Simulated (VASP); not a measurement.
# DyO (P-6m2) in VASP: further runs

DyO is run at these levels: PBE+U; tasks: single point.

Program: VASP 6.6.1. These are calculated values, not measurements. Logs are shortened: lines on timing, memory, paths and dates and some standing lists are left out, and cuts for length are marked.

## 1. The cell of the first run

The structure is hexagonal, space group P-6m2 (No. 187). Conventional cell: a = 3.079 Å, b = 3.079 Å, c = 3.005 Å, α = 90.00°, β = 90.00°, γ = 120.00°. Dy (site symmetry -6m2) has 6 O at 2.33 Å and 8 Dy at 3.00 to 3.08 Å within 3.1 Å. O (site symmetry -6m2) has 6 Dy at 2.33 Å and 8 O at 3.00 to 3.08 Å within 3.1 Å.

## 2. Single point, PBE+U, collinear spin, ferromagnetic start

INCAR

```
PREC = Accurate ; ENCUT = 600
EDIFF = 1E-6 ; ISMEAR = 0
SIGMA = 0.05 ; LREAL = False
LASPH = True ; NELM = 200
ALGO = Normal ; ISIF = 2
LWAVE = False ; LCHARG = False
ISPIN = 2 ; MAGMOM = 4.65 -0.02
LORBIT = 11 ; LMAXMIX = 6
LDAU = True ; LDAUTYPE = 1
LDAUL = 3 -1 ; LDAUU = 2 0
LDAUJ = 0.9 0 ; LDAUPRINT = 1
GGA = PE ; NBANDS = 24
GGA_COMPAT = False
```

KPOINTS

```
regular mesh
0
Gamma
  7 7 6
```

POSCAR

```
DyO
1.0
    3.0786777700      0.0000000000      0.0000000000
   -1.5393388800      2.6662131600      0.0000000000
    0.0000000000      0.0000000000      3.0046369700
Dy O
1 1
Direct
    0.0000000000      0.0000000000      0.0000000000
    0.6666666667      0.3333333333      0.5000000000
```

Potentials or basis: VASP PAW PBE potentials, release 64 (Dy, O).

On the command line:

```bash
> cat potpaw_PBE.64/Dy/POTCAR potpaw_PBE.64/O/POTCAR > POTCAR
> mpirun -np 1 vasp_std > vasp.out
```

OUTCAR:

```text
PREC = Accurate
   ENCUT = 600
   EDIFF = 1E-6
   ISMEAR = 0
   LREAL = False
   LASPH = True
   NELM = 200
   ISIF = 2
   ISPIN = 2
   LORBIT = 11
   GGA = PE

 ion  position               nearest neighbor table
   1  0.000  0.000  0.000-   2 2.33   2 2.33   2 2.33   2 2.33   2 2.33   2 2.33
   2  0.667  0.333  0.500-   1 2.33   1 2.33   1 2.33   1 2.33   1 2.33   1 2.33

  LATTYP: Found a hexagonal cell.
 ALAT       =     3.0786777700
 C/A-ratio  =     0.9759504549

  Lattice vectors:

 A1 = (   3.0786777700,   0.0000000000,   0.0000000000)
 A2 = (  -1.5393388800,   2.6662131600,   0.0000000000)
 A3 = (   0.0000000000,   0.0000000000,   3.0046369700)

Analysis of symmetry for initial positions (statically):
=====================================================================
 Subroutine PRICEL returns:
 Original cell was already a primitive cell.

 Routine SETGRP: Setting up the symmetry group for a
 hexagonal supercell.

 Subroutine GETGRP returns: Found 12 space group operations
 (whereof 12 operations were pure point group operations)
 out of a pool of 24 trial point group operations.

The static configuration has the point symmetry D_3h.

Analysis of symmetry for dynamics (positions and initial velocities):
=====================================================================
 Subroutine PRICEL returns:
 Original cell was already a primitive cell.

 Routine SETGRP: Setting up the symmetry group for a
 hexagonal supercell.

 Subroutine GETGRP returns: Found 12 space group operations
 (whereof 12 operations were pure point group operations)
 out of a pool of 24 trial point group operations.

The dynamic configuration has the point symmetry D_3h.

Analysis of structural, dynamic, and magnetic symmetry:
=====================================================================
 Subroutine PRICEL returns:
 Original cell was already a primitive cell.

 Routine SETGRP: Setting up the symmetry group for a
 hexagonal supercell.

 Subroutine GETGRP returns: Found 12 space group operations
 (whereof 12 operations were pure point group operations)
 out of a pool of 24 trial point group operations.

The overall configuration has the point symmetry D_3h.

 Subroutine INISYM returns: Found 12 space group operations
 (whereof 12 operations are pure point group operations),
 and found     1 'primitive' translations

----------------------------------------------------------------------------------------

                                     Primitive cell

  volume of cell :      24.6633

  direct lattice vectors                    reciprocal lattice vectors
     3.078677770  0.000000000  0.000000000     0.324814766  0.187531892  0.000000000
    -1.539338880  2.666213160  0.000000000     0.000000000  0.375063785  0.000000000
     0.000000000  0.000000000  3.004636970     0.000000000  0.000000000  0.332818910

[... 115 lines left out ...]
   IVDW    =     0    specifies the selected vdW correction
   LEPSILON=     F    determine dielectric tensor
   LRPA    =     F    only Hartree local field effects (RPA)
 spin polarized calculation
 Gauss-broadening in eV      SIGMA  =   0.05
  energy-cutoff  :      600.00
  volume of cell :       24.66
 maximum number of plane-waves:       834
 NGX is ok and might be reduce to    28

atom =   1  type =  1  l = 3

 onsite density matrix

spin component  1

  0.9682  0.0000  0.0000  0.0000 -0.0000 -0.0000 -0.0000
  0.0000  0.9992 -0.0000 -0.0000 -0.0000  0.0000 -0.0000
  0.0000 -0.0000  0.9843  0.0000  0.0000 -0.0000  0.0000
  0.0000 -0.0000  0.0000  0.9890 -0.0000  0.0000 -0.0000
 -0.0000 -0.0000  0.0000 -0.0000  0.9843 -0.0000  0.0000
 -0.0000  0.0000 -0.0000  0.0000 -0.0000  0.9992  0.0000
 -0.0000 -0.0000  0.0000 -0.0000  0.0000  0.0000  0.9897

spin component  2

  0.9231  0.0000  0.0000  0.0000 -0.0000 -0.0000  0.0000
  0.0000  0.0174  0.0000 -0.0000 -0.0000 -0.0000  0.0000
  0.0000  0.0000  0.8143 -0.0000  0.0000 -0.0000  0.0000
  0.0000 -0.0000 -0.0000  0.0074 -0.0000  0.0000 -0.0000
 -0.0000 -0.0000  0.0000 -0.0000  0.8143 -0.0000  0.0000
 -0.0000 -0.0000 -0.0000  0.0000 -0.0000  0.0174  0.0000
  0.0000  0.0000  0.0000 -0.0000  0.0000  0.0000  0.0047

 occupancies and eigenvectors

  o =  0.0047  v =  0.0000  0.0000  0.0000  0.0000  0.0000  0.0000  0.0000 -0.0000  0.0000 -0.0000 -0.0000 -0.0000 -0.0000  1.0000      0.0000  0.0000  0.0000  0.0000  0.0000  0.0000  0.0000  0.0000  0.0000  0.0000  0.0000  0.0000  0.0000  0.0000
  o =  0.0074  v =  0.0000  0.0000  0.0000  0.0000  0.0000  0.0000  0.0000 -0.0000 -0.0000  0.0000 -1.0000  0.0000  0.0000  0.0000      0.0000  0.0000  0.0000  0.0000  0.0000  0.0000  0.0000  0.0000  0.0000  0.0000  0.0000  0.0000  0.0000  0.0000
  o =  0.0174  v =  0.0000  0.0000  0.0000  0.0000  0.0000  0.0000  0.0000 -0.0000 -0.0807 -0.0000 -0.0000 -0.0000 -0.9967 -0.0000      0.0000  0.0000  0.0000  0.0000  0.0000  0.0000  0.0000  0.0000  0.0000  0.0000  0.0000  0.0000  0.0000  0.0000
  o =  0.0174  v =  0.0000  0.0000  0.0000  0.0000  0.0000  0.0000  0.0000  0.0000 -0.9967  0.0000  0.0000  0.0000  0.0807  0.0000      0.0000  0.0000  0.0000  0.0000  0.0000  0.0000  0.0000  0.0000  0.0000  0.0000  0.0000  0.0000  0.0000  0.0000
  o =  0.8143  v =  0.0000  0.0000  0.0000  0.0000  0.0000  0.0000  0.0000  0.0000  0.0000 -0.6255  0.0000  0.7802  0.0000 -0.0000      0.0000  0.0000  0.0000  0.0000  0.0000  0.0000  0.0000  0.0000  0.0000  0.0000  0.0000  0.0000  0.0000  0.0000
  o =  0.8143  v =  0.0000  0.0000  0.0000  0.0000  0.0000  0.0000  0.0000  0.0000 -0.0000  0.7802 -0.0000  0.6255 -0.0000  0.0000      0.0000  0.0000  0.0000  0.0000  0.0000  0.0000  0.0000  0.0000  0.0000  0.0000  0.0000  0.0000  0.0000  0.0000
  o =  0.9231  v =  0.0000  0.0000  0.0000  0.0000  0.0000  0.0000  0.0000 -1.0000 -0.0000 -0.0000 -0.0000  0.0000  0.0000 -0.0000      0.0000  0.0000  0.0000  0.0000  0.0000  0.0000  0.0000  0.0000  0.0000  0.0000  0.0000  0.0000  0.0000  0.0000
  o =  0.9682  v =  1.0000 -0.0000 -0.0000  0.0000  0.0000  0.0000  0.0000  0.0000  0.0000  0.0000  0.0000  0.0000  0.0000  0.0000      0.0000  0.0000  0.0000  0.0000  0.0000  0.0000  0.0000  0.0000  0.0000  0.0000  0.0000  0.0000  0.0000  0.0000
  o =  0.9843  v = -0.0000 -0.0000 -0.6255  0.0000  0.7802 -0.0000  0.0000  0.0000  0.0000  0.0000  0.0000  0.0000  0.0000  0.0000      0.0000  0.0000  0.0000  0.0000  0.0000  0.0000  0.0000  0.0000  0.0000  0.0000  0.0000  0.0000  0.0000  0.0000
  o =  0.9843  v = -0.0000  0.0000  0.7802  0.0000  0.6255  0.0000 -0.0000  0.0000  0.0000  0.0000  0.0000  0.0000  0.0000  0.0000      0.0000  0.0000  0.0000  0.0000  0.0000  0.0000  0.0000  0.0000  0.0000  0.0000  0.0000  0.0000  0.0000  0.0000
  o =  0.9890  v =  0.0000  0.0000 -0.0000  1.0000 -0.0000 -0.0000 -0.0000  0.0000  0.0000  0.0000  0.0000  0.0000  0.0000  0.0000      0.0000  0.0000  0.0000  0.0000  0.0000  0.0000  0.0000  0.0000  0.0000  0.0000  0.0000  0.0000  0.0000  0.0000
  o =  0.9897  v = -0.0000  0.0000  0.0000  0.0000  0.0000 -0.0000  1.0000  0.0000  0.0000  0.0000  0.0000  0.0000  0.0000  0.0000      0.0000  0.0000  0.0000  0.0000  0.0000  0.0000  0.0000  0.0000  0.0000  0.0000  0.0000  0.0000  0.0000  0.0000
  o =  0.9992  v = -0.0000 -0.1257  0.0000  0.0000 -0.0000  0.9921  0.0000  0.0000  0.0000  0.0000  0.0000  0.0000  0.0000  0.0000      0.0000  0.0000  0.0000  0.0000  0.0000  0.0000  0.0000  0.0000  0.0000  0.0000  0.0000  0.0000  0.0000  0.0000
  o =  0.9992  v =  0.0000  0.9921 -0.0000 -0.0000  0.0000  0.1257 -0.0000  0.0000  0.0000  0.0000  0.0000  0.0000  0.0000  0.0000      0.0000  0.0000  0.0000  0.0000  0.0000  0.0000  0.0000  0.0000  0.0000  0.0000  0.0000  0.0000  0.0000  0.0000

 number of electron      26.0000003 magnetization       4.3989864

 Free energy of the ion-electron system (eV)
  ---------------------------------------------------
  ext. energy  EPLUGINS =         0.00000000
  ---------------------------------------------------
  free energy    TOTEN  =       -18.00332001 eV

  energy without entropy =      -17.99656623  energy(sigma->0) =      -17.99994312

 E-fermi :   6.6578     XC(G=0): -12.7469

 val. band max:        6.6537141193   @ k =   0.2857   0.1429   0.0000
 cond. band min:       6.6708646709   @ k =   0.1429   0.0000   0.3333
 fundamental gap:      0.0171505516
 Fermi energy:         6.6577946548

 spin component 1

 k-point     1 :       0.0000    0.0000    0.0000
  band No.  band energies     occupation
      1     -40.0439      1.00000
      2     -15.3034      1.00000
      3     -15.2838      1.00000
      4     -15.2838      1.00000
      5     -13.8046      1.00000
      6       1.3840      1.00000
[... 1289 lines left out ...]
     23      22.7789      0.00000
     24      26.2139      0.00000

 [... further k-points ...]

------------------------ aborting loop because EDIFF is reached ----------------------------------------

  FORCE on cell =-STRESS in cart. coord.  units (eV):
  Direction    XX          YY          ZZ          XY          YZ          ZX
  --------------------------------------------------------------------------------------
  -------------------------------------------------------------------------------------
  Total        5.7073479      5.7073479      4.5723402      0.0000000      0.0000000     -0.0000000
  in kB      370.7608043    370.7608046    297.0284213      0.0000007      0.0000000     -0.0000000
  external PRESSURE =     346.1833434 kB  Pullay stress =       0.0000000 kB

 VOLUME and BASIS-vectors are now :
 -----------------------------------------------------------------------------
  energy-cutoff  :      600.00
  volume of cell :       24.66
      direct lattice vectors                 reciprocal lattice vectors
     3.078677770  0.000000000  0.000000000     0.324814766  0.187531892  0.000000000
    -1.539338880  2.666213160  0.000000000     0.000000000  0.375063785  0.000000000
     0.000000000  0.000000000  3.004636970     0.000000000  0.000000000  0.332818910

 POSITION                                       TOTAL-FORCE (eV/Angst)
 -----------------------------------------------------------------------------------
      0.00000      0.00000      0.00000        -0.000000     -0.000000      0.000000
      1.53934      0.88874      1.50232         0.000000      0.000000      0.000000
 -----------------------------------------------------------------------------------
    total drift:                               -0.000001      0.000000      0.000000

  FREE ENERGIE OF THE ION-ELECTRON SYSTEM (eV)
  ---------------------------------------------------
  free  energy   TOTEN  =       -18.0033200109 eV

  energy  without entropy=      -17.9965662276  energy(sigma->0) =      -17.99994312

 total charge

# of ion       s       p       d       f       tot
--------------------------------------------------
    1        2.098   5.945   0.691   9.496  18.230
    2        1.558   3.515   0.000   0.000   5.072
--------------------------------------------------
tot          3.656   9.460   0.691   9.496  23.302

 magnetization (x)

# of ion       s       p       d       f       tot
--------------------------------------------------
    1        0.002  -0.055   0.053   4.318   4.318
    2       -0.002  -0.015   0.000   0.000  -0.016
--------------------------------------------------
tot          0.000  -0.069   0.053   4.318   4.302
```

Run time: 8.7 min. Hardware: 1 thread of Intel Xeon 8481C, shared host; peak memory 0.21 GiB.

Results:

```yaml
Free_energy: -18.0033 eV
Pressure: 34.6 GPa
Net_moment: 4.40 μB per cell
Site_moments: Dy +4.32; O -0.02 μB
Valence_electrons_inside_the_program's_atomic_spheres: Dy 18.23; O 5.07
```

Levels at points of the mesh, in eV from the Fermi level:
Spin up:
| k point | band 11 | band 12 | band 13 | band 14 | band 15 | band 16 | band 17 | band 18 | band 19 | band 20 |
| --- | --- | --- | --- | --- | --- | --- | --- | --- | --- | --- |
| (0.00, 0.00, 0.00) | -3.18 | -2.39 | -2.34 | -1.79 | -1.73 | -1.73 | 1.49 | 4.52 | 4.52 | 7.87 |
| (0.00, 0.00, 0.50) | -2.78 | -2.78 | -2.21 | -1.60 | -1.60 | 2.50 | 2.50 | 2.69 | 5.29 | 5.29 |
Spin down:
```
           k point  band 8  band 9  band 10  band 11  band 12  band 13  band 14  band 15
(0.00, 0.00, 0.00)   -4.24   -1.67    -1.22    -0.14    -0.14     1.99     2.09     2.09
(0.00, 0.00, 0.50)   -5.09   -1.25     0.06     0.06     2.25     2.25     2.97     3.08
```

Eigenvalues of the final occupation matrices:
```tsv
site	spin	trace	eigenvalues
site 1 f	1	6.91	0.97 0.98 0.98 0.99 0.99 1.00 1.00
site 1 f	2	2.60	0.00 0.01 0.02 0.02 0.81 0.81 0.92
```

Caveat: the magnetic or orbital state may not be the lowest; the stress differs along the axes, from 30 to 37 GPa; spin-orbit coupling is left out, which moves the levels of the heavy elements. The state reached can hang on the start; a lower one may exist.

## 3. Single point, PBE+U, collinear spin, ferromagnetic start

INCAR

```
PREC = Accurate
ENCUT = 600
EDIFF = 1E-6
ISMEAR = 0
SIGMA = 0.05
LREAL = F
LASPH = T
NELM = 200
ALGO = Normal
ISIF = 2
LWAVE = F
LCHARG = T
ISPIN = 2
MAGMOM = 4.75 -0.01
LORBIT = 11
LMAXMIX = 6
LDAU = T
LDAUTYPE = 1
LDAUL = 3 -1
LDAUU = 2 0
LDAUJ = 0.9 0
LDAUPRINT = 1
GGA = PE
LELF = T
LVHAR = T
NBANDS = 24
GGA_COMPAT = F
```

KPOINTS is that of step 2.

POSCAR is that of step 2.

Potentials or basis: VASP PAW PBE potentials, release 64 (Dy, O).

On the command line:

```bash
> cat potpaw_PBE.64/Dy/POTCAR potpaw_PBE.64/O/POTCAR > POTCAR
> mpirun -np 1 vasp_std > vasp.out
```

Run time: 4.8 min. Hardware: 1 thread of Intel Xeon 8481C, shared host; peak memory 0.2 GiB.

It converged, with:

| Quantity | Value |
| --- | --- |
| Free energy | -18.0033 eV |
| Pressure | 33.8 GPa |
| Net moment | 4.41 μB per cell |
| Site moments | Dy +4.32; O -0.02 μB |
| Valence electrons inside the program's atomic spheres | Dy 18.23; O 5.07 |

Stress tensor (GPa, compression positive):
```
36.60  0.00  0.00
 0.00 36.60  0.00
 0.00  0.00 28.26
```

Levels at points of the mesh, in eV from the Fermi level:
Spin up:
| k point | band 13 | band 14 | band 15 | band 16 | band 17 | band 18 |
| --- | --- | --- | --- | --- | --- | --- |
| (0.00, 0.00, 0.00) | -2.35 | -1.79 | -1.74 | -1.74 | 1.49 | 4.52 |
| (0.00, 0.00, 0.50) | -2.21 | -1.61 | -1.61 | 2.50 | 2.50 | 2.69 |
Spin down:
| k point | band 8 | band 9 | band 10 | band 11 | band 12 | band 13 | band 14 | band 15 |
| --- | --- | --- | --- | --- | --- | --- | --- | --- |
| (0.00, 0.00, 0.00) | -4.24 | -1.66 | -1.21 | -0.14 | -0.14 | 2.00 | 2.09 | 2.09 |
| (0.00, 0.00, 0.50) | -5.09 | -1.25 | 0.06 | 0.06 | 2.25 | 2.25 | 2.98 | 3.09 |

Eigenvalues of the final occupation matrices:
```csv
site,spin,trace,eigenvalues
site 1 f,1,6.91,0.97 0.98 0.98 0.99 0.99 1.00 1.00
site 1 f,2,2.60,0.01 0.01 0.02 0.02 0.81 0.81 0.92
```

Caveat: the magnetic or orbital state may not be the lowest; the stress differs along the axes, from 28 to 37 GPa; spin-orbit coupling is left out, which moves the levels of the heavy elements. The state reached can hang on the start; a lower one may exist.
